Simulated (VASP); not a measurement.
# PmZr (P-6m2) in VASP: single point with PBE

Aim: the single point of PmZr with PBE.

All numbers are computed with VASP 6.6.1; they aren't measurements. Logs are shortened: lines on timing, memory, paths and dates and some standing lists are left out, and cuts for length are marked.

### Step 1. The cell of the first run

It takes space group P-6m2 (No. 187, hexagonal). Conventional cell: a = 3.469 Å, b = 3.469 Å, c = 5.568 Å, α = 90.00°, β = 90.00°, γ = 120.00°. Within 4.5 Å of Pm (site symmetry -6m2) lie 6 Zr at 3.43 Å and 6 Pm at 3.47 Å. Within 4.5 Å of Zr (site symmetry -6m2) lie 6 Pm at 3.43 Å and 6 Zr at 3.47 Å.

### Step 2. Single point, PBE, collinear spin, ferromagnetic start

Contents of INCAR:

```
ALGO = Normal ; EDIFF = 1E-6
ENCUT = 600 ; GGA = PE
GGA_COMPAT = False ; ISIF = 2
ISMEAR = -1 ; ISPIN = 2
LASPH = True ; LCHARG = False
LMAXMIX = 6 ; LORBIT = 11
LREAL = False ; LWAVE = False
MAGMOM = 4 0 ; NBANDS = 24
NELM = 200 ; PREC = Accurate
SIGMA = 0.05
```

Contents of KPOINTS:

```
k-points
0
Gamma
  7 7 4
```

Contents of POSCAR:

```
PmZr
1.0
    3.4691219993      0.0000000000      0.0000000000
   -1.7345609996      3.0043477802      0.0000000000
    0.0000000000      0.0000000000      5.5680240000
Pm Zr
1 1
Direct
    0.0000000000      0.0000000000      0.5000000000
    0.6666666667      0.3333333333      0.0000000000
```

Potentials or basis: VASP PAW PBE potentials, release 64 (Pm, Zr_sv).

Launch:

```
> cat potpaw_PBE.64/Pm/POTCAR potpaw_PBE.64/Zr_sv/POTCAR > POTCAR
> mpirun -np 1 vasp_std > vasp.out
```

OUTCAR:

```text
EDIFF = 1E-6
   ENCUT = 600
   GGA = PE
   ISIF = 2
   ISMEAR = -1
   ISPIN = 2
   LASPH = True
   LORBIT = 11
   LREAL = False
   NELM = 200
   PREC = Accurate

 ion  position               nearest neighbor table
   1  0.000  0.000  0.500-   2 3.43   2 3.43   2 3.43   2 3.43   2 3.43   2 3.43
   2  0.667  0.333  0.000-   1 3.43   1 3.43   1 3.43   1 3.43   1 3.43   1 3.43

  LATTYP: Found a hexagonal cell.
 ALAT       =     3.4691219993
 C/A-ratio  =     1.6050239805

  Lattice vectors:

 A1 = (   3.4691219993,   0.0000000000,   0.0000000000)
 A2 = (  -1.7345609996,   3.0043477802,   0.0000000000)
 A3 = (   0.0000000000,   0.0000000000,   5.5680240000)

Analysis of symmetry for initial positions (statically):
=====================================================================
 Subroutine PRICEL returns:
 Original cell was already a primitive cell.

 Routine SETGRP: Setting up the symmetry group for a
 hexagonal supercell.

 Subroutine GETGRP returns: Found 12 space group operations
 (whereof 12 operations were pure point group operations)
 out of a pool of 24 trial point group operations.

The static configuration has the point symmetry D_3h.

Analysis of symmetry for dynamics (positions and initial velocities):
=====================================================================
 Subroutine PRICEL returns:
 Original cell was already a primitive cell.

 Routine SETGRP: Setting up the symmetry group for a
 hexagonal supercell.

 Subroutine GETGRP returns: Found 12 space group operations
 (whereof 12 operations were pure point group operations)
 out of a pool of 24 trial point group operations.

The dynamic configuration has the point symmetry D_3h.

Analysis of structural, dynamic, and magnetic symmetry:
=====================================================================
 Subroutine PRICEL returns:
 Original cell was already a primitive cell.

 Routine SETGRP: Setting up the symmetry group for a
 hexagonal supercell.

 Subroutine GETGRP returns: Found 12 space group operations
 (whereof 12 operations were pure point group operations)
 out of a pool of 24 trial point group operations.

The overall configuration has the point symmetry D_3h.

 Subroutine INISYM returns: Found 12 space group operations
 (whereof 12 operations are pure point group operations),
 and found     1 'primitive' translations

[... 114 lines left out ...]
  volume/ion in A,a.u.               =      29.02       195.81
  Fermi-wavevector in a.u.,A,eV,Ry     =   1.268545  2.397202 21.894574  1.609206
  Thomas-Fermi vector in A             =   2.401634
   LORBIT       =     11    0 simple, 1 ext, 2 COOP (PROOUT), +10 PAW based schemes
   GGA     = PE    functional components
   LHFCALC =     F    Hartree Fock is set to
   AEXX    =    0.0000 exact exchange contribution
   IVDW    =     0    specifies the selected vdW correction
   LEPSILON=     F    determine dielectric tensor
   LRPA    =     F    only Hartree local field effects (RPA)
 spin polarized calculation
  energy-cutoff  :      600.00
  volume of cell :       58.03
 maximum number of plane-waves:      1948
 NGX is ok and might be reduce to    28

 number of electron      27.0000003 magnetization       5.1243542

 Free energy of the ion-electron system (eV)
  ---------------------------------------------------
  ext. energy  EPLUGINS =         0.00000000
  ---------------------------------------------------
  free energy    TOTEN  =       -15.90197075 eV

  energy without entropy =      -15.84566816  energy(sigma->0) =      -15.87381945

 E-fermi :   6.8914     XC(G=0): -10.3467

 val. band max:        6.8886695754   @ k =   0.0000   0.0000   0.2500
 cond. band min:       6.9033870860   @ k =   0.2857  -0.0000   0.2500
 fundamental gap:      0.0147175106
 Fermi energy:         6.8914008961

 spin component 1

 k-point     1 :       0.0000    0.0000    0.0000
  band No.  band energies     occupation
      1     -42.1944      1.00000
      2     -31.5909      1.00000
      3     -20.2820      1.00000
      4     -19.9779      1.00000
      5     -19.9779      1.00000
      6     -11.9655      1.00000
[... 637 lines left out ...]
     23       9.4930      0.00000
     24      11.0804      0.00000
 Fermi energy:         6.8914008961

 spin component 2

 k-point     1 :       0.0000    0.0000    0.0000
  band No.  band energies     occupation
      1     -42.1785      1.00000
      2     -29.4703      1.00000
      3     -20.2443      1.00000
      4     -19.9704      1.00000
      5     -19.9704      1.00000
      6     -10.4686      1.00000
[... 637 lines left out ...]
     23      10.9317      0.00000
     24      11.2344      0.00000

------------------------ aborting loop because EDIFF is reached ----------------------------------------

  FORCE on cell =-STRESS in cart. coord.  units (eV):
  Direction    XX          YY          ZZ          XY          YZ          ZX
  --------------------------------------------------------------------------------------
  -------------------------------------------------------------------------------------
  Total       -1.5289176     -1.5289176     -0.5409025     -0.0000000      0.0000000      0.0000000
  in kB      -42.2108201    -42.2108201    -14.9334000     -0.0000000      0.0000000      0.0000000
  external PRESSURE =     -33.1183467 kB  Pullay stress =       0.0000000 kB

 VOLUME and BASIS-vectors are now :
 -----------------------------------------------------------------------------
  energy-cutoff  :      600.00
  volume of cell :       58.03
      direct lattice vectors                 reciprocal lattice vectors
     3.469121999  0.000000000  0.000000000     0.288257375  0.166425473  0.000000000
    -1.734561000  3.004347780  0.000000000     0.000000000  0.332850946  0.000000000
     0.000000000  0.000000000  5.568024000     0.000000000  0.000000000  0.179596927

 POSITION                                       TOTAL-FORCE (eV/Angst)
 -----------------------------------------------------------------------------------
      0.00000      0.00000      2.78401        -0.000000      0.000000      0.000000
      1.73456      1.00145      0.00000         0.000000      0.000000      0.000000
 -----------------------------------------------------------------------------------
    total drift:                               -0.000000      0.000000      0.000000

  FREE ENERGIE OF THE ION-ELECTRON SYSTEM (eV)
  ---------------------------------------------------
  free  energy   TOTEN  =       -15.9019707494 eV

  energy  without entropy=      -15.8456681578  energy(sigma->0) =      -15.87381945

 total charge

# of ion       s       p       d       f       tot
--------------------------------------------------
    1        2.051   5.490   0.566   4.337  12.444
    2        2.220   5.938   1.523   0.000   9.682
--------------------------------------------------
tot          4.272  11.428   2.089   4.337  22.126

 magnetization (x)

# of ion       s       p       d       f       tot
--------------------------------------------------
    1       -0.002   0.031   0.175   4.293   4.497
    2        0.000   0.009   0.017   0.000   0.027
--------------------------------------------------
tot         -0.001   0.041   0.191   4.293   4.524
```

Run time: 4.2 min. Hardware: 1 thread of Intel Xeon 8481C, shared host; peak memory 0.26 GiB.

What came out:

```yaml
Free_energy: -15.9020 eV
Pressure: -3.3 GPa
Net_moment: 5.12 μB per cell
Site_moments: Pm +4.50; Zr +0.03 μB
Valence_electrons_inside_the_program's_atomic_spheres: Pm 12.44; Zr 9.68
```

Levels at points of the mesh, in eV from the Fermi level:
Spin up:
```tsv
k point	band 14	band 15	band 16	band 17	band 18	band 19
(0.00, 0.00, 0.00)	-0.22	-0.11	-0.11	0.13	1.14	1.14
(0.00, 0.00, 0.50)	-0.26	-0.21	-0.07	-0.07	0.83	0.86
```
Spin down:
| k point | band 7 | band 8 | band 9 | band 10 | band 11 | band 12 | band 13 | band 14 | band 15 | band 16 |
| --- | --- | --- | --- | --- | --- | --- | --- | --- | --- | --- |
| (0.00, 0.00, 0.00) | -16.66 | -16.66 | -4.35 | -1.65 | 1.07 | 1.07 | 1.80 | 1.91 | 2.10 | 2.10 |
| (0.00, 0.00, 0.50) | -16.66 | -16.66 | -3.16 | -1.98 | 0.47 | 0.98 | 0.98 | 1.53 | 1.91 | 1.91 |

Caveat: the magnetic or orbital state may not be the lowest; the cell stands under tension; spin-orbit coupling is left out, which moves the levels of the heavy elements; semilocal functionals describe open f shells poorly, which spoils levels, moments and volumes. The state reached can hang on the start; a lower one may exist.
